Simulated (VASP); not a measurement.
# LaPt3 (Pm-3m) in VASP: single point with LDA

Aim: the single point of LaPt3 with LDA.

All numbers are computed with VASP 6.6.1; they aren't measurements. Logs are shortened: lines on timing, memory, paths and dates and some standing lists are left out, and cuts for length are marked.

## 1. The cell of the first run

Symmetry: Pm-3m, No. 221, cubic system. The conventional cell has a = 4.074 Å, b = 4.074 Å, c = 4.074 Å, α = 90.00°, β = 90.00°, γ = 90.00°. La (site symmetry m-3m) has 12 Pt at 2.88 Å within 3.8 Å. Pt (site symmetry 4/mmm) has 4 La at 2.88 Å and 8 Pt at 2.88 Å within 3.8 Å.

## 2. Single point, LDA

INCAR

```
SYSTEM = LaPt3
  PREC = Accurate
  ENCUT = 500
  EDIFF = 1E-6
  ISMEAR = -1
  SIGMA = 0.1
  LREAL = .False.
  LASPH = .True.
  NELM = 200
  ALGO = Normal
  ISIF = 2
  LWAVE = .False.
  LCHARG = .False.
  GGA = CA
  NBANDS = 28
  GGA_COMPAT = .False.
  LMAXMIX = 6
```

KPOINTS

```
regular mesh
0
Gamma
  6 6 6
  0 0 0
```

POSCAR

```
LaPt3
1.0
    4.0745000000      0.0000000000      0.0000000000
    0.0000000000      4.0745000000      0.0000000000
    0.0000000000      0.0000000000      4.0745000000
La Pt
1 3
Direct
    0.0000000000      0.0000000000      0.0000000000
    0.0000000000      0.5000000000      0.5000000000
    0.5000000000      0.0000000000      0.5000000000
    0.5000000000      0.5000000000      0.0000000000
```

Potentials or basis: VASP PAW LDA potentials, release 64 (La, Pt).

Started as:

```
$ cat potpaw_LDA.64/La/POTCAR potpaw_LDA.64/Pt/POTCAR > POTCAR
$ mpirun -np 1 vasp_std > vasp.out
```

OUTCAR:

```text
SYSTEM = LaPt3
   PREC = Accurate
   ENCUT = 500
   EDIFF = 1E-6
   ISMEAR = -1
   LREAL = .False.
   LASPH = .True.
   NELM = 200
   ISIF = 2
   GGA = CA

 ion  position               nearest neighbor table
   1  0.000  0.000  0.000-   2 2.88   3 2.88   4 2.88   2 2.88   3 2.88   2 2.88   4 2.88   2 2.88
                             3 2.88   4 2.88   3 2.88   4 2.88
   2  0.000  0.500  0.500-   1 2.88   3 2.88   4 2.88   1 2.88   4 2.88   1 2.88   3 2.88   1 2.88
                             3 2.88   4 2.88   4 2.88   3 2.88
   3  0.500  0.000  0.500-   1 2.88   2 2.88   4 2.88   1 2.88   4 2.88   2 2.88   4 2.88   4 2.88
                             1 2.88   2 2.88   1 2.88   2 2.88
   4  0.500  0.500  0.000-   1 2.88   2 2.88   3 2.88   2 2.88   3 2.88   1 2.88   3 2.88   3 2.88
                             1 2.88   2 2.88   2 2.88   1 2.88

  LATTYP: Found a simple cubic cell.
 ALAT       =     4.0745000000

  Lattice vectors:

 A1 = (   4.0745000000,   0.0000000000,   0.0000000000)
 A2 = (   0.0000000000,   4.0745000000,   0.0000000000)
 A3 = (   0.0000000000,   0.0000000000,   4.0745000000)

Analysis of symmetry for initial positions (statically):
=====================================================================
 Subroutine PRICEL returns:
 Original cell was already a primitive cell.

 Routine SETGRP: Setting up the symmetry group for a
 simple cubic supercell.

 Subroutine GETGRP returns: Found 48 space group operations
 (whereof 48 operations were pure point group operations)
 out of a pool of 48 trial point group operations.

The static configuration has the point symmetry O_h .

Analysis of symmetry for dynamics (positions and initial velocities):
=====================================================================
 Subroutine PRICEL returns:
 Original cell was already a primitive cell.

 Routine SETGRP: Setting up the symmetry group for a
 simple cubic supercell.

 Subroutine GETGRP returns: Found 48 space group operations
 (whereof 48 operations were pure point group operations)
 out of a pool of 48 trial point group operations.

The dynamic configuration has the point symmetry O_h .

 Subroutine INISYM returns: Found 48 space group operations
 (whereof 48 operations are pure point group operations),
 and found     1 'primitive' translations

----------------------------------------------------------------------------------------

                                     Primitive cell

  volume of cell :      67.6430

  direct lattice vectors                    reciprocal lattice vectors
     4.074500000  0.000000000  0.000000000     0.245428887  0.000000000  0.000000000
     0.000000000  4.074500000  0.000000000     0.000000000  0.245428887  0.000000000
     0.000000000  0.000000000  4.074500000     0.000000000  0.000000000  0.245428887

  length of vectors
     4.074500000  4.074500000  4.074500000     0.245428887  0.245428887  0.245428887

  position of ions in fractional coordinates (direct lattice)
     0.000000000  0.000000000  0.000000000
     0.000000000  0.500000000  0.500000000
     0.500000000  0.000000000  0.500000000
     0.500000000  0.500000000  0.000000000

  ion indices of the primitive-cell ions
   primitive index   ion index
                 1           1
                 2           2
                 3           3
                 4           4

----------------------------------------------------------------------------------------

 KPOINTS: regular mesh

Automatic generation of k-mesh.
 Grid dimensions read from file:
 generate k-points for:    6    6    6

 Generating k-lattice:

  Cartesian coordinates                     Fractional coordinates (reciprocal lattice)
     0.040904814  0.000000000  0.000000000     0.166666667  0.000000000  0.000000000
     0.000000000  0.040904814  0.000000000     0.000000000  0.166666667  0.000000000
     0.000000000  0.000000000  0.040904814     0.000000000  0.000000000  0.166666667

  Length of vectors
     0.040904814  0.040904814  0.040904814

  Shift w.r.t. Gamma in fractional coordinates (k-lattice)
     0.000000000  0.000000000  0.000000000

 Subroutine IBZKPT returns following result:
 ===========================================

 Found     20 irreducible k-points:

 Following reciprocal coordinates:
            Coordinates               Weight
  0.000000  0.000000  0.000000      1.000000
  0.166667  0.000000  0.000000      6.000000
  0.333333  0.000000  0.000000      6.000000
  0.500000  0.000000  0.000000      3.000000
  0.166667  0.166667  0.000000     12.000000
  0.333333  0.166667  0.000000     24.000000
[... 12 lines left out ...]
  0.500000  0.500000  0.333333      6.000000
  0.500000  0.500000  0.500000      1.000000
   k-points           NKPTS =     20   k-points in BZ     NKDIM =     20   number of bands    NBANDS=     28
   number of dos      NEDOS =    301   number of ions     NIONS =      4
   total plane-waves  NPLWV =  27000
   dimension x,y,z NGX =    30 NGY =   30 NGZ =   30
   dimension x,y,z NGXF=    60 NGYF=   60 NGZF=   60
   ions per type =               1   3
   NGX,Y,Z   is equivalent  to a cutoff of  12.24, 12.24, 12.24 a.u.
   NGXF,Y,Z  is equivalent  to a cutoff of  24.48, 24.48, 24.48 a.u.
 SYSTEM =  LaPt3
   PREC   = accura    normal or accurate (medium, high low for compatibility)
   ISTART =      0    job   : 0-new  1-cont  2-samecut
   ICHARG =      2    charge: 1-file 2-atom 10-const
   ISPIN  =      1    spin polarized calculation?
   LNONCOLLINEAR =      F non collinear calculations
   LSORBIT =      F    spin-orbit coupling
   LASPH  =      T    aspherical Exc in radial PAW
   ENCUT  =  500.0 eV  36.75 Ry    6.06 a.u.   7.43  7.43  7.43*2*pi/ulx,y,z
   NELM   =    200;   NELMIN=  2; NELMDL= -5     # of ELM steps
   EDIFF  = 0.1E-05   stopping-criterion for ELM
   LREAL  =      F    real-space projection
   EDIFFG = 0.1E-04   stopping-criterion for IOM
   NSW    =      0    number of steps for IOM
   IBRION =     -1    ionic relax: 0-MD 1-quasi-New 2-CG
   NFREE  =      0    steps in history (QN), initial steepest desc. (CG)
   ISIF   =      2    stress and relaxation
   ISYM   =      2    0-nonsym 1-usesym 2-fastsym
   POTIM  = 0.5000    time-step for ionic-motion
   TEBEG  =    0.0;   TEEND  =   0.0 temperature during run
   PSTRESS=    0.0 pullay stress
   NELECT =      41.0000    total number of electrons
   NUPDOWN=      -1.0000    fix difference up-down
   EMIN   =  10.00;   EMAX   =-10.00  energy-range for DOS
   EFERMI =   0.00;   METHOD = LEGACY
   ISMEAR =    -1;   SIGMA  =   0.10  broadening in eV -4-tet -1-fermi 0-gaus
   EFERMI_NEDOS =   21; number of points for ismear=-14 and -15
   IALGO  =     38    algorithm
   IMIX   =      4    mixing-type and parameters
     AMIX     =   0.40;   BMIX     =  1.00
     AMIX_MAG =   1.60;   BMIX_MAG =  1.00
  volume/ion in A,a.u.               =      16.91       114.12
  Fermi-wavevector in a.u.,A,eV,Ry     =   1.385464  2.618147 26.116512  1.919509
  Thomas-Fermi vector in A             =   2.509871
   LORBIT       =      0    0 simple, 1 ext, 2 COOP (PROOUT), +10 PAW based schemes
   GGA     = CA    functional components
   LHFCALC =     F    Hartree Fock is set to
   AEXX    =    0.0000 exact exchange contribution
   IVDW    =     0    specifies the selected vdW correction
   LEPSILON=     F    determine dielectric tensor
   LRPA    =     F    only Hartree local field effects (RPA)
 non-spin polarized calculation
  energy-cutoff  :      500.00
  volume of cell :       67.64
 maximum number of plane-waves:      1743
 NGX is ok and might be reduce to    30

 number of electron      40.9999991 magnetization

 Free energy of the ion-electron system (eV)
  ---------------------------------------------------
  ext. energy  EPLUGINS =         0.00000000
  ---------------------------------------------------
  free energy    TOTEN  =       -31.37298292 eV

  energy without entropy =      -31.30352298  energy(sigma->0) =      -31.33825295

 E-fermi :  11.3834     XC(G=0): -13.1134

 val. band max:       11.3668625847   @ k =   0.1667   0.1667   0.0000
 cond. band min:      11.4832061496   @ k =   0.1667   0.1667   0.1667
 fundamental gap:      0.1163435649
 Fermi energy:        11.3834225962

 k-point     1 :       0.0000    0.0000    0.0000
  band No.  band energies     occupation
      1     -19.3607      2.00000
      2      -3.3251      2.00000
      3      -3.3251      2.00000
      4      -3.3251      2.00000
      5       3.5190      2.00000
      6       5.2430      2.00000
[... 20 lines left out ...]
     27      15.3741      0.00000
     28      15.6335      0.00000

 k-point     2 :       0.1667    0.0000    0.0000
  band No.  band energies     occupation
      1     -19.3445      2.00000
      2      -3.5925      2.00000
      3      -3.3640      2.00000
      4      -3.3640      2.00000
      5       3.9448      2.00000
      6       5.5231      2.00000
[... 20 lines left out ...]
     27      15.4576      0.00000
     28      15.6906      0.00000

 k-point     3 :       0.3333    0.0000    0.0000
  band No.  band energies     occupation
      1     -19.3117      2.00000
      2      -4.0610      2.00000
      3      -3.4396      2.00000
      4      -3.4396      2.00000
      5       4.9452      2.00000
      6       6.2639      2.00000
[... 20 lines left out ...]
     27      15.4096      0.00000
     28      15.6266      0.00000

 k-point     4 :       0.5000    0.0000    0.0000
  band No.  band energies     occupation
      1     -19.2951      2.00000
      2      -4.2705      2.00000
      3      -3.4763      2.00000
      4      -3.4763      2.00000
      5       5.7160      2.00000
      6       6.5845      2.00000
[... 454 lines left out ...]
     27      15.5534      0.00000
     28      15.5659      0.00000

 k-point    19 :       0.5000    0.5000    0.3333
  band No.  band energies     occupation
      1     -19.2618      2.00000
      2      -3.7757      2.00000
      3      -3.7757      2.00000
      4      -3.6702      2.00000
      5       5.2266      2.00000
      6       5.3627      2.00000
[... 20 lines left out ...]
     27      15.4598      0.00000
     28      15.5416      0.00000

 k-point    20 :       0.5000    0.5000    0.5000
  band No.  band energies     occupation
      1     -19.2616      2.00000
      2      -3.6967      2.00000
      3      -3.6967      2.00000
      4      -3.6967      2.00000
      5       5.0089      2.00000
      6       5.0089      2.00000
[... 20 lines left out ...]
     27      15.4564      0.00000
     28      15.4564      0.00000

------------------------ aborting loop because EDIFF is reached ----------------------------------------

  FORCE on cell =-STRESS in cart. coord.  units (eV):
  Direction    XX          YY          ZZ          XY          YZ          ZX
  --------------------------------------------------------------------------------------
  -------------------------------------------------------------------------------------
  Total        4.1842616      4.1842616      4.1842616     -0.0000000      0.0000000     -0.0000000
  in kB       99.1074817     99.1074817     99.1074817     -0.0000000      0.0000000     -0.0000000
  external PRESSURE =      99.1074817 kB  Pullay stress =       0.0000000 kB

 VOLUME and BASIS-vectors are now :
 -----------------------------------------------------------------------------
  energy-cutoff  :      500.00
  volume of cell :       67.64
      direct lattice vectors                 reciprocal lattice vectors
     4.074500000  0.000000000  0.000000000     0.245428887  0.000000000  0.000000000
     0.000000000  4.074500000  0.000000000     0.000000000  0.245428887  0.000000000
     0.000000000  0.000000000  4.074500000     0.000000000  0.000000000  0.245428887

 POSITION                                       TOTAL-FORCE (eV/Angst)
 -----------------------------------------------------------------------------------
      0.00000      0.00000      0.00000         0.000000      0.000000      0.000000
      0.00000      2.03725      2.03725         0.000000      0.000000      0.000000
      2.03725      0.00000      2.03725         0.000000      0.000000      0.000000
      2.03725      2.03725      0.00000         0.000000      0.000000      0.000000
 -----------------------------------------------------------------------------------
    total drift:                                0.000000      0.000000     -0.000000

  FREE ENERGIE OF THE ION-ELECTRON SYSTEM (eV)
  ---------------------------------------------------
  free  energy   TOTEN  =       -31.3729829184 eV

  energy  without entropy=      -31.3035229764  energy(sigma->0) =      -31.33825295
```

It used 44 s of CPU time on 1 thread of Intel(R) Xeon(R) Processor (Emerald Rapids), with other jobs on the host.

What came out:

- Free energy: -31.3730 eV
- Pressure: 9.9 GPa
- Band gap on the k mesh: zero (an odd number of electrons rules out a gap without spin polarisation)

Levels at points of the mesh, in eV from the Fermi level:
```
           k point  band 16  band 17  band 18  band 19  band 20  band 21  band 22  band 23  band 24  band 25
(0.00, 0.00, 0.00)    -1.06    -0.19     0.33     0.33     0.33     2.86     2.86     2.86     3.66     3.66
(0.50, 0.00, 0.00)    -2.16    -1.86    -1.86    -1.67    -0.89     0.34     2.32     2.32     3.63     3.68
(0.50, 0.50, 0.00)    -2.29    -2.05    -1.95    -1.95    -1.56    -0.85     2.06     2.06     3.59     3.59
(0.50, 0.50, 0.50)    -2.31    -0.57    -0.09    -0.09    -0.09     2.70     2.70     2.70     3.00     3.00
```

Caveat: the cell stands under pressure; spin-orbit coupling is left out, which moves the levels of the heavy elements.

The gap in the log of VASP goes by the Fermi energy; the results here count the filled bands.